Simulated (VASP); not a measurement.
# GaPH2: single point with PBE

GaPH2, a wire with vacuum:

```
CELL_PARAMETERS angstrom
17.40000 0.00000 0.00000
0.00000 17.90000 0.00000
0.00000 0.00000 3.89267
ATOMIC_POSITIONS crystal
Ga 0.55593 0.53602 0.00000
Ga 0.44407 0.68980 0.50000
Ga 0.44407 0.38225 0.50000
Ga 0.66779 0.38225 0.50000
Ga 0.33221 0.53602 0.00000
P 0.55593 0.61291 0.50000
P 0.55593 0.30536 0.50000
P 0.66779 0.45914 0.00000
P 0.44407 0.45914 0.00000
P 0.33221 0.61291 0.50000
H 0.62256 0.65871 0.50000
H 0.55593 0.25956 0.20215
H 0.55593 0.25956 0.79785
H 0.44407 0.74044 0.82931
H 0.44407 0.74044 0.17069
H 0.37040 0.33161 0.50000
H 0.73442 0.50494 0.00000
H 0.74146 0.33161 0.50000
H 0.25854 0.48539 0.00000
H 0.26558 0.65871 0.50000
```

```yaml
Program: VASP 6.6.1
Task: single point
Functional: PBE
Potentials_or_basis: VASP PAW PBE potentials, release 64 (Ga_d, P, H)
Cutoff: 520 eV
k_mesh: 1 × 1 × 9
Occupations: gaussian, width 0.05 eV
Spin: no spin polarisation
Dipole_correction: no
Further_INCAR_settings: LREAL = Auto; ALGO = Normal; EDIFF = 1e-06; NBANDS = 66
```

The largest force is 1.240 eV/Å and the band gap on the k mesh is 0.05 eV (least direct gap 0.06 eV).

Forces in eV/Å, atoms in the order of the input:
```
Ga   0.136  0.241  0.000
Ga  -0.281  1.082  0.000
Ga  -0.897  0.052  0.000
Ga   1.059 -0.182  0.000
Ga  -0.966 -0.021  0.000
P   -0.470 -0.462  0.000
P   -0.029  1.240  0.000
P   -0.793 -0.287  0.000
P    0.767  0.169  0.000
P    0.937 -0.417  0.000
H   -0.002  0.002  0.000
H    0.071 -0.413  0.409
H    0.071 -0.413 -0.409
H    0.080 -0.137 -0.249
H    0.080 -0.137  0.249
H    0.095 -0.031  0.000
H    0.072 -0.101  0.000
H   -0.034 -0.036  0.000
H    0.057 -0.127  0.000
H    0.049 -0.019  0.000
```

Levels at points of the mesh, in eV from the valence-band top:
```
           k point  band 48  band 49  band 50  band 51  band 52  band 53
(0.00, 0.00, 0.00)    -2.69    -2.42     0.00     0.06     0.39     0.54
```

Run time: 12 min on 1 thread of Intel(R) Xeon(R) 6975P-C (Granite Rapids), with other jobs on the host, peak memory 1.2 GiB.
